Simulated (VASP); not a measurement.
Crystal: ReS.

```
Re S
1.0
     0.00000    2.61833    2.61833
     2.61833    0.00000    2.61833
     2.61833    2.61833    0.00000
Re S
1 1
Direct
  0.00000 0.00000 0.00000
  0.25000 0.25000 0.25000
```

Base run:

| Item | Value |
| --- | --- |
| Program | VASP 6.6.1 |
| Functional | PBE |
| Potentials or basis | VASP PAW PBE potentials, release 64 (Re, S) |
| Cutoff | 520 eV |
| k mesh | 12 × 12 × 12 |
| Occupations | gaussian, width 0.05 eV |
| Spin | collinear spin |
| Starting moments | [0.05, 0.0] μB |

Its results: pressure 1.3 GPa; net moment 0.02 μB per cell.

Problem. The run is repeated on the same cell with these changes: functional from PBE to PBEsol. What comes out?

Solution. Pressure -3.9 GPa; net moment 0.01 μB per cell.

PBEsol binds more tightly than PBE, so the same cell stands under less pressure.

Caveats: the cell stands under tension (at least some runs); the PAW data sets were made with another functional, which shifts forces and pressure a little (at least some runs).

Wall times with 2 atoms in the input: PBE single point, 46 s; PBEsol single point, 53 s. They ran on one MPI rank of AMD EPYC 9R45 (Zen 5). Launch command: `mpirun -np 1 vasp_std > vasp.out`. This isn't a like-for-like benchmark. The hosts were shared with other jobs, which can slow a run.
